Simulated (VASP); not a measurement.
# TiGe2Se3 (P-3m1) in VASP: further runs, part 2 of 2

VASP 6.6.1. Earlier steps stand in the parts before.

### 3 Single point, PBE, collinear spin

This run uses another cell than the first one, of 20.38 Å³/atom.

File INCAR:

```
SYSTEM = TiGe2Se3
PREC = Accurate
ENCUT = 520
EDIFF = 1E-6
ISMEAR = 0
SIGMA = 0.1
LREAL = .FALSE.
LASPH = .TRUE.
NELM = 150
ALGO = Normal
ISIF = 2
LWAVE = .FALSE.
LCHARG = .FALSE.
ISPIN = 2
MAGMOM = 1 0 0 0 0 0
LORBIT = 11
LMAXMIX = 4
GGA = PE
NBANDS = 42
```

File KPOINTS:

```
Automatic mesh
0
G
  6 6 4
  0 0 0
```

File POSCAR:

```
TiGe2Se3
1.0
    4.8310792800      0.0000000000      0.0000000000
   -2.4155396400      4.1838373900      0.0000000000
    0.0000000000      0.0000000000      6.0497301500
Ti Ge Se
1 2 3
Direct
    0.0000000000      0.0000000000      0.5000000000
    0.3333333300      0.6666666700      0.2191410100
    0.6666666700      0.3333333300      0.7808589900
    0.3333333300      0.6666666700      0.7237790200
    0.6666666700      0.3333333300      0.2762209800
    0.0000000000      0.0000000000      0.0000000000
```

Potentials or basis: VASP PAW PBE potentials, release 64 (Ti_sv, Ge_d, Se).

Launch:

```sh
> cat potpaw_PBE.64/Ti_sv/POTCAR potpaw_PBE.64/Ge_d/POTCAR potpaw_PBE.64/Se/POTCAR > POTCAR
> mpirun -np 1 vasp_std > vasp.out
```

OUTCAR:

```text
SYSTEM = TiGe2Se3
   PREC = Accurate
   ENCUT = 520
   EDIFF = 1E-6
   ISMEAR = 0
   LREAL = .FALSE.
   LASPH = .TRUE.
   NELM = 150
   ISIF = 2
   ISPIN = 2
   LORBIT = 11
   GGA = PE

 ion  position               nearest neighbor table
   1  0.000  0.000  0.500-
   2  0.333  0.667  0.219-   5 2.81   5 2.81   5 2.81
   3  0.667  0.333  0.781-   4 2.81   4 2.81   4 2.81
   4  0.333  0.667  0.724-   3 2.81   3 2.81   3 2.81
   5  0.667  0.333  0.276-   2 2.81   2 2.81   2 2.81
   6  0.000  0.000  0.000-

  LATTYP: Found a hexagonal cell.
[... 2349 lines left out ...]

 POSITION                                       TOTAL-FORCE (eV/Angst)
 -----------------------------------------------------------------------------------
      0.00000      0.00000      3.02487        -0.000000      0.000000      0.000000
     -0.00000      2.78922      1.32574         0.000000     -0.000000      0.069083
      2.41554      1.39461      4.72399         0.000000      0.000000     -0.069083
     -0.00000      2.78922      4.37867         0.000000      0.000000     -1.826735
      2.41554      1.39461      1.67106        -0.000000     -0.000000      1.826735
      0.00000      0.00000      0.00000        -0.000000      0.000000      0.000000
 -----------------------------------------------------------------------------------
    total drift:                               -0.000000      0.000000     -0.000000

  FREE ENERGIE OF THE ION-ELECTRON SYSTEM (eV)
  ---------------------------------------------------
  free  energy   TOTEN  =       -26.9747445880 eV

  energy  without entropy=      -26.9465285531  energy(sigma->0) =      -26.96063657

 total charge

# of ion       s       p       d       tot
------------------------------------------
    1        2.121   6.018   1.832   9.970
    2        1.337   0.734  10.021  12.092
    3        1.337   0.734  10.021  12.092
    4        1.502   2.210   0.048   3.760
    5        1.502   2.210   0.048   3.760
    6        1.495   2.233   0.036   3.764
--------------------------------------------------
tot          9.295  14.140  22.004  45.439

 magnetization (x)

# of ion       s       p       d       tot
------------------------------------------
    1        0.000  -0.000  -0.000  -0.000
    2       -0.000  -0.000  -0.000  -0.000
    3       -0.000  -0.000  -0.000  -0.000
    4       -0.000  -0.000  -0.000  -0.000
    5       -0.000  -0.000  -0.000  -0.000
    6       -0.000  -0.000  -0.000  -0.000
--------------------------------------------------
tot         -0.000  -0.000  -0.000  -0.000
```

OSZICAR:

```text
N       E                     dE             d eps       ncg     rms          rms(c)
DAV:   1     0.619272596033E+03    0.61927E+03   -0.26613E+04  4990   0.263E+03
DAV:   2     0.854925891596E+02   -0.53378E+03   -0.50642E+03  4080   0.760E+02
DAV:   3    -0.216787622528E+02   -0.10717E+03   -0.10259E+03  5276   0.184E+02
DAV:   4    -0.302489453612E+02   -0.85702E+01   -0.84235E+01  5450   0.547E+01
[... 11 lines left out ...]
DAV:  16    -0.269748538760E+02    0.53662E-04   -0.25826E-04  5032   0.668E-02    0.869E-02
DAV:  17    -0.269747430400E+02    0.11084E-03   -0.58695E-04  5046   0.666E-02    0.199E-02
DAV:  18    -0.269747468456E+02   -0.38056E-05   -0.18146E-05  4772   0.202E-02    0.151E-02
DAV:  19    -0.269747446424E+02    0.22032E-05   -0.97275E-06  3862   0.102E-02    0.586E-03
DAV:  20    -0.269747445880E+02    0.54429E-07   -0.19131E-06  3132   0.465E-03
   1 F= -.26974745E+02 E0= -.26960637E+02  d E =-.282160E-01  mag=    -0.0005
```

stdout:

```text
POSCAR found type information on POSCAR TiGeSe
 POSCAR found :  3 types and       6 ions
 scaLAPACK will be used
 LDA part: xc-table for (Slater+PW92), standard interpolation
 POSCAR, INCAR and KPOINTS ok, starting setup
 FFT: planning ... GRIDC
 FFT: planning ... GRID_SOFT
 FFT: planning ... GRID
 WAVECAR not read
 entering main loop
```

Run time: 8.5 min. Hardware: 1 thread of AMD EPYC 7R13, shared host; peak memory 0.4 GiB.

Results:

```
Free energy                                           : -26.9747 eV
Pressure                                              : -1.9 GPa
Largest force                                         : 1.827 eV/Å
Band gap on the k mesh                                : zero (filled and empty bands overlap)
Net moment                                            : 0.00 μB per cell
Valence electrons inside the program's atomic spheres : Ti 9.97; Ge 12.09; Se 3.76
```

Forces in eV/Å, atoms in the order of the input:
```
Ti   0.000  0.000  0.000
Ge   0.000  0.000  0.069
Ge   0.000  0.000 -0.069
Se   0.000  0.000 -1.827
Se   0.000  0.000  1.827
Se   0.000  0.000  0.000
```

Levels at points of the mesh, in eV from the Fermi level:
Spin up:
| k point | band 27 | band 28 | band 29 | band 30 | band 31 | band 32 |
| --- | --- | --- | --- | --- | --- | --- |
| (0.00, 0.00, 0.00) | -2.39 | -1.75 | -0.93 | -0.93 | 0.26 | 0.68 |
| (0.50, 0.00, 0.00) | -0.26 | -0.15 | 0.21 | 0.30 | 0.36 | 0.92 |
| (0.00, 0.00, 0.50) | -2.03 | -1.77 | -0.17 | -0.17 | 0.31 | 0.31 |
| (0.50, 0.00, 0.50) | -1.05 | -0.78 | -0.02 | 0.17 | 0.42 | 0.87 |
Spin down:
```
           k point  band 25  band 26  band 27  band 28  band 29  band 30  band 31  band 32  band 33  band 34
(0.00, 0.00, 0.00)    -2.39    -2.39    -2.39    -1.75    -0.93    -0.93     0.26     0.68     0.68     2.07
(0.50, 0.00, 0.00)    -2.80    -1.16    -0.26    -0.15     0.21     0.30     0.36     0.92     0.99     2.86
(0.00, 0.00, 0.50)    -3.25    -3.25    -2.03    -1.77    -0.17    -0.17     0.31     0.31     1.10     1.14
(0.50, 0.00, 0.50)    -1.70    -1.61    -1.05    -0.78    -0.02     0.17     0.42     0.87     1.14     1.84
```

Caveat: the stress differs along the axes, from -9 to 1 GPa; forces of over 1 eV/Å act on the atoms, so gaps and moduli don't describe the material at rest.
